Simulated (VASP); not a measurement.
# Be2H3Br (R-3m) in VASP: single point with PBE

Aim: the single point of Be2H3Br with PBE.

Everything below comes from runs of VASP 6.6.1. Logs are shortened: lines on timing, memory, paths and dates and some standing lists are left out, and cuts for length are marked.

## Step 1: The cell of the first run

Symmetry: R-3m, No. 166, trigonal system. The conventional cell has a = 5.453 Å, b = 5.453 Å, c = 7.312 Å, α = 90.00°, β = 90.00°, γ = 120.00°. Within 2.7 Å of Be (site symmetry 3m) lie 3 H at 2.06 Å and 1 Be at 2.23 Å and 1 Br at 2.54 Å. Within 2.6 Å of H (site symmetry 2/m) lie 2 Br at 1.99 Å and 2 Be at 2.06 Å. Br (site symmetry -3m) has 6 H at 1.99 Å and 2 Be at 2.54 Å within 2.6 Å.

The cell was generated, and may not be a known phase.

## Step 2: Single point, PBE

Input file INCAR:

```
  PREC = Accurate
  ENCUT = 600
  EDIFF = 1E-6
  ISMEAR = 0
  SIGMA = 0.1
  LREAL = F
  LASPH = T
  NELM = 120
  ALGO = Normal
  ISIF = 2
  LWAVE = F
  LCHARG = F
  GGA = PE
  NBANDS = 16
  GGA_COMPAT = F
```

Input file KPOINTS:

```
regular mesh
0
Gamma
  6 6 6
```

Input file POSCAR:

```
Be2H3Br
1.0
    2.7266276841      1.5742192285      2.4374054579
   -2.7266276841      1.5742192285      2.4374054579
    0.0000000000     -3.1484384536      2.4374054600
Be H Br
2 3 1
Direct
    0.3477532748      0.3477532748      0.3477532748
    0.6522467252      0.6522467252      0.6522467252
    0.5000000000      0.0000000000      0.0000000000
    0.0000000000      0.5000000000      0.0000000000
    0.0000000000      0.0000000000      0.5000000000
    0.0000000000      0.0000000000      0.0000000000
```

Potentials or basis: VASP PAW PBE potentials, release 64 (Be, H, Br).

Started as:

```bash
> cat potpaw_PBE.64/Be/POTCAR potpaw_PBE.64/H/POTCAR potpaw_PBE.64/Br/POTCAR > POTCAR
> mpirun -np 1 vasp_std > vasp.out
```

OUTCAR:

```text
PREC = Accurate
   ENCUT = 600
   EDIFF = 1E-6
   ISMEAR = 0
   LREAL = F
   LASPH = T
   NELM = 120
   ISIF = 2
   GGA = PE

 ion  position               nearest neighbor table
   1  0.348  0.348  0.348-   2 2.23   6 2.54
   2  0.652  0.652  0.652-   1 2.23   6 2.54
   3  0.500  0.000  0.000-
   4  0.000  0.500  0.000-
   5  0.000  0.000  0.500-
   6  0.000  0.000  0.000-   1 2.54   2 2.54

  LATTYP: Found a trigonal (rhomboedric) cell.
 ALAT       =     3.9816592111
 COS(alpha) =     0.0621065494

  Lattice vectors:

 A1 = (   2.7266276841,   1.5742192285,   2.4374054579)
 A2 = (  -2.7266276841,   1.5742192285,   2.4374054579)
 A3 = (   0.0000000000,  -3.1484384536,   2.4374054600)

Analysis of symmetry for initial positions (statically):
=====================================================================
 Subroutine PRICEL returns:
 Original cell was already a primitive cell.

 Routine SETGRP: Setting up the symmetry group for a
 trigonal (rhombohedral) supercell.

 Subroutine GETGRP returns: Found 12 space group operations
 (whereof 12 operations were pure point group operations)
 out of a pool of 12 trial point group operations.

The static configuration has the point symmetry D_3d.

Analysis of symmetry for dynamics (positions and initial velocities):
=====================================================================
 Subroutine PRICEL returns:
 Original cell was already a primitive cell.

 Routine SETGRP: Setting up the symmetry group for a
 trigonal (rhombohedral) supercell.

 Subroutine GETGRP returns: Found 12 space group operations
 (whereof 12 operations were pure point group operations)
 out of a pool of 12 trial point group operations.

The dynamic configuration has the point symmetry D_3d.

 Subroutine INISYM returns: Found 12 space group operations
 (whereof 12 operations are pure point group operations),
 and found     1 'primitive' translations

----------------------------------------------------------------------------------------

                                     Primitive cell

  volume of cell :      62.7726

  direct lattice vectors                    reciprocal lattice vectors
     2.726627684  1.574219229  2.437405458     0.183376705  0.105872590  0.136757441
    -2.726627684  1.574219229  2.437405458    -0.183376705  0.105872590  0.136757441
     0.000000000 -3.148438454  2.437405460     0.000000000 -0.211745180  0.136757441

  length of vectors
     3.981659211  3.981659211  3.981659211     0.252068679  0.252068679  0.252068679

  position of ions in fractional coordinates (direct lattice)
     0.347753275  0.347753275  0.347753275
     0.652246725  0.652246725  0.652246725
     0.500000000  1.000000000  0.000000000
     1.000000000  0.500000000  0.000000000
     0.000000000  0.000000000  0.500000000
     0.000000000  0.000000000  0.000000000

  ion indices of the primitive-cell ions
   primitive index   ion index
                 1           1
                 2           2
                 3           3
                 4           4
                 5           5
                 6           6

----------------------------------------------------------------------------------------

 KPOINTS: regular mesh

Automatic generation of k-mesh.
 Grid dimensions read from file:
 generate k-points for:    6    6    6

 Generating k-lattice:

  Cartesian coordinates                     Fractional coordinates (reciprocal lattice)
     0.030562784  0.017645432  0.022792907     0.166666667 -0.000000000  0.000000000
    -0.030562784  0.017645432  0.022792907    -0.000000000  0.166666667  0.000000000
     0.000000000 -0.035290863  0.022792907    -0.000000000 -0.000000000  0.166666667

  Length of vectors
     0.042011446  0.042011446  0.042011446

  Shift w.r.t. Gamma in fractional coordinates (k-lattice)
     0.000000000  0.000000000  0.000000000

 Subroutine IBZKPT returns following result:
 ===========================================

 Found     32 irreducible k-points:

 Following reciprocal coordinates:
            Coordinates               Weight
  0.000000  0.000000  0.000000      1.000000
  0.166667  0.000000  0.000000      6.000000
  0.333333 -0.000000  0.000000      6.000000
  0.500000  0.000000  0.000000      3.000000
  0.166667  0.166667  0.000000      6.000000
  0.333333  0.166667  0.000000     12.000000
[... 16 lines left out ...]
  0.500000  0.500000  0.166667      6.000000
 -0.333333  0.500000  0.166667     12.000000
 [... further k-points ...]
   k-points           NKPTS =     32   k-points in BZ     NKDIM =     32   number of bands    NBANDS=     16
   number of dos      NEDOS =    301   number of ions     NIONS =      6
   total plane-waves  NPLWV =  32768
   dimension x,y,z NGX =    32 NGY =   32 NGZ =   32
   dimension x,y,z NGXF=    64 NGYF=   64 NGZF=   64
   ions per type =               2   3   1
   NGX,Y,Z   is equivalent  to a cutoff of  13.36, 13.36, 13.36 a.u.
   NGXF,Y,Z  is equivalent  to a cutoff of  26.72, 26.72, 26.72 a.u.
 SYSTEM =  unknown system
   PREC   = accura    normal or accurate (medium, high low for compatibility)
   ISTART =      0    job   : 0-new  1-cont  2-samecut
   ICHARG =      2    charge: 1-file 2-atom 10-const
   ISPIN  =      1    spin polarized calculation?
   LNONCOLLINEAR =      F non collinear calculations
   LSORBIT =      F    spin-orbit coupling
   LASPH  =      T    aspherical Exc in radial PAW
   ENCUT  =  600.0 eV  44.10 Ry    6.64 a.u.   7.95  7.95  7.95*2*pi/ulx,y,z
   NELM   =    120;   NELMIN=  2; NELMDL= -5     # of ELM steps
   EDIFF  = 0.1E-05   stopping-criterion for ELM
   LREAL  =      F    real-space projection
   EDIFFG = 0.1E-04   stopping-criterion for IOM
   NSW    =      0    number of steps for IOM
   IBRION =     -1    ionic relax: 0-MD 1-quasi-New 2-CG
   NFREE  =      0    steps in history (QN), initial steepest desc. (CG)
   ISIF   =      2    stress and relaxation
   ISYM   =      2    0-nonsym 1-usesym 2-fastsym
   POTIM  = 0.5000    time-step for ionic-motion
   TEBEG  =    0.0;   TEEND  =   0.0 temperature during run
   PSTRESS=    0.0 pullay stress
   NELECT =      14.0000    total number of electrons
   NUPDOWN=      -1.0000    fix difference up-down
   EMIN   =  10.00;   EMAX   =-10.00  energy-range for DOS
   EFERMI =   0.00;   METHOD = LEGACY
   ISMEAR =     0;   SIGMA  =   0.10  broadening in eV -4-tet -1-fermi 0-gaus
   EFERMI_NEDOS =   21; number of points for ismear=-14 and -15
   IALGO  =     38    algorithm
   IMIX   =      4    mixing-type and parameters
     AMIX     =   0.40;   BMIX     =  1.00
     AMIX_MAG =   1.60;   BMIX_MAG =  1.00
  volume/ion in A,a.u.               =      10.46        70.60
  Fermi-wavevector in a.u.,A,eV,Ry     =   0.992798  1.876116 13.410549  0.985648
  Thomas-Fermi vector in A             =   2.124635
   LORBIT       =      0    0 simple, 1 ext, 2 COOP (PROOUT), +10 PAW based schemes
   GGA     = PE    functional components
   LHFCALC =     F    Hartree Fock is set to
   AEXX    =    0.0000 exact exchange contribution
   IVDW    =     0    specifies the selected vdW correction
   LEPSILON=     F    determine dielectric tensor
   LRPA    =     F    only Hartree local field effects (RPA)
 non-spin polarized calculation
 Gauss-broadening in eV      SIGMA  =   0.10
  energy-cutoff  :      600.00
  volume of cell :       62.77
 maximum number of plane-waves:      2112
   NGX = 15   NGY = 15   NGZ = 15

 number of electron      14.0000001 magnetization

 Free energy of the ion-electron system (eV)
  ---------------------------------------------------
  ext. energy  EPLUGINS =         0.00000000
  ---------------------------------------------------
  free energy    TOTEN  =       -11.64065245 eV

  energy without entropy =      -11.63588402  energy(sigma->0) =      -11.63826824

 E-fermi :   3.8935     XC(G=0):  -9.3801

 val. band max:        3.8804403136   @ k =   0.3333   0.3333   0.3333
 cond. band min:       3.9187637540   @ k =   0.5000   0.3333   0.1667
 fundamental gap:      0.0383234405
 Fermi energy:         3.8935052850

 k-point     1 :       0.0000    0.0000    0.0000
  band No.  band energies     occupation
      1     -14.5661      2.00000
      2      -2.4945      2.00000
      3      -1.8519      2.00000
      4      -1.5232      2.00000
      5      -1.5232      2.00000
      6      -0.3271      2.00000
[... 8 lines left out ...]
     15      12.6007      0.00000
     16      12.6007      0.00000

 k-point     2 :       0.1667    0.0000    0.0000
  band No.  band energies     occupation
      1     -14.4955      2.00000
      2      -3.7742      2.00000
      3      -2.0835      2.00000
      4      -1.4689      2.00000
      5      -1.2242      2.00000
      6      -0.2195      2.00000
[... 8 lines left out ...]
     15      12.7601      0.00000
     16      13.0123      0.00000

 k-point     3 :       0.3333   -0.0000    0.0000
  band No.  band energies     occupation
      1     -14.3450      2.00000
      2      -5.1905      2.00000
      3      -1.9575      2.00000
      4      -1.3532      2.00000
      5      -0.8182      2.00000
      6       0.0166      2.00000
[... 8 lines left out ...]
     15      12.1583      0.00000
     16      12.5850      0.00000

 k-point     4 :       0.5000    0.0000    0.0000
  band No.  band energies     occupation
      1     -14.2645      2.00000
      2      -5.7125      2.00000
      3      -1.8783      2.00000
      4      -1.2913      2.00000
      5      -0.5527      2.00000
      6       0.1478      2.00000
[... 8 lines left out ...]
     15      11.7424      0.00000
     16      13.0552      0.00000

 k-point     5 :       0.1667    0.1667    0.0000
  band No.  band energies     occupation
      1     -14.4276      2.00000
      2      -3.9612      2.00000
      3      -3.1408      2.00000
      4      -1.7486      2.00000
      5      -0.7125      2.00000
      6       1.0924      2.00000
[... 8 lines left out ...]
     15      12.3736      0.00000
     16      12.8871      0.00000

 k-point     6 :       0.3333    0.1667    0.0000
  band No.  band energies     occupation
      1     -14.2781      2.00000
      2      -5.1100      2.00000
      3      -3.2648      2.00000
      4      -1.6009      2.00000
      5      -0.3698      2.00000
      6       1.4206      2.00000
[... 8 lines left out ...]
     15      12.0658      0.00000
     16      12.7350      0.00000
[... 267 lines left out ...]
 k-point    21 :      -0.3333    0.3333    0.1667
  band No.  band energies     occupation
      1     -14.0565      2.00000
      2      -5.0989      2.00000
      3      -4.5170      2.00000
      4      -2.9943      2.00000
      5       1.2866      2.00000
      6       2.2027      2.00000
[... 8 lines left out ...]
     15      12.3721      0.00000
     16      13.0770      0.00000

 k-point    22 :      -0.1667    0.3333    0.1667
  band No.  band energies     occupation
      1     -14.2041      2.00000
      2      -5.0359      2.00000
      3      -3.4303      2.00000
      4      -3.1344      2.00000
      5       1.2964      2.00000
      6       2.2007      2.00000
[... 8 lines left out ...]
     15      11.7506      0.00000
     16      12.2088      0.00000

 k-point    23 :       0.5000    0.5000    0.1667
  band No.  band energies     occupation
      1     -13.9027      2.00000
      2      -5.5575      2.00000
      3      -4.7837      2.00000
      4      -2.8271      2.00000
      5       0.5674      2.00000
      6       2.3279      2.00000
[... 8 lines left out ...]
     15      12.1142      0.00000
     16      14.4457      0.00000

 k-point    24 :      -0.3333    0.5000    0.1667
  band No.  band energies     occupation
      1     -13.9782      2.00000
      2      -5.4447      2.00000
      3      -4.5059      2.00000
      4      -2.9795      2.00000
      5       0.8915      2.00000
      6       2.2585      2.00000
[... 8 lines left out ...]
     15      11.6003      0.00000
     16      12.9669      0.00000

 [... further k-points ...]

------------------------ aborting loop because EDIFF is reached ----------------------------------------

  FORCE on cell =-STRESS in cart. coord.  units (eV):
  Direction    XX          YY          ZZ          XY          YZ          ZX
  --------------------------------------------------------------------------------------
  -------------------------------------------------------------------------------------
  Total        0.1273727      0.1273727     -0.0523261      0.0000000     -0.0000000      0.0000000
  in kB        3.2509988      3.2509988     -1.3355459      0.0000000     -0.0000000      0.0000000
  external PRESSURE =       1.7221505 kB  Pullay stress =       0.0000000 kB

 VOLUME and BASIS-vectors are now :
 -----------------------------------------------------------------------------
  energy-cutoff  :      600.00
  volume of cell :       62.77
      direct lattice vectors                 reciprocal lattice vectors
     2.726627684  1.574219229  2.437405458     0.183376705  0.105872590  0.136757441
    -2.726627684  1.574219229  2.437405458    -0.183376705  0.105872590  0.136757441
     0.000000000 -3.148438454  2.437405460     0.000000000 -0.211745180  0.136757441

 POSITION                                       TOTAL-FORCE (eV/Angst)
 -----------------------------------------------------------------------------------
      0.00000      0.00000      2.54285         0.000000      0.000000      0.010026
      0.00000      0.00000      4.76937         0.000000     -0.000000     -0.010026
      1.36331      0.78711      1.21870        -0.000000      0.000000     -0.000000
     -1.36331      0.78711      1.21870         0.000000      0.000000     -0.000000
      0.00000     -1.57422      1.21870        -0.000000      0.000000      0.000000
      0.00000      0.00000      0.00000         0.000000      0.000000     -0.000000
 -----------------------------------------------------------------------------------
    total drift:                               -0.000000      0.000000      0.000000

  FREE ENERGIE OF THE ION-ELECTRON SYSTEM (eV)
  ---------------------------------------------------
  free  energy   TOTEN  =       -11.6406524513 eV

  energy  without entropy=      -11.6358840189  energy(sigma->0) =      -11.63826824
```

Wall time 41 s (1 thread of Intel Xeon 8481C, shared host); peak memory 0.19 GiB.

Results:

```yaml
Free_energy: -11.6407 eV
Pressure: 0.2 GPa
Largest_force: 0.010 eV/Å
Band_gap_on_the_k_mesh: zero (bands 7 and 8 overlap by 2.44 eV)
```

Forces in eV/Å, atoms in the order of the input:
```
Be   0.000  0.000  0.010
Be   0.000  0.000 -0.010
H    0.000  0.000  0.000
H    0.000  0.000  0.000
H    0.000  0.000  0.000
Br   0.000  0.000  0.000
```

Levels at points of the mesh, in eV from the Fermi level:
| k point | band 4 | band 5 | band 6 | band 7 | band 8 | band 9 | band 10 | band 11 |
| --- | --- | --- | --- | --- | --- | --- | --- | --- |
| (0.00, 0.00, 0.00) | -5.42 | -5.42 | -4.22 | -4.22 | 0.23 | 3.72 | 3.92 | 3.92 |
| (0.50, 0.00, 0.00) | -5.18 | -4.45 | -3.75 | -1.96 | 1.48 | 2.21 | 2.79 | 3.29 |
| (0.50, 0.50, 0.00) | -5.19 | -3.65 | -3.50 | 1.06 | 1.17 | 1.24 | 3.00 | 3.77 |
| (0.50, 0.50, 0.50) | -8.36 | -2.38 | -1.71 | -1.38 | -1.38 | 3.03 | 3.03 | 3.08 |

The gap in the log of VASP goes by the Fermi energy; the results here count the filled bands.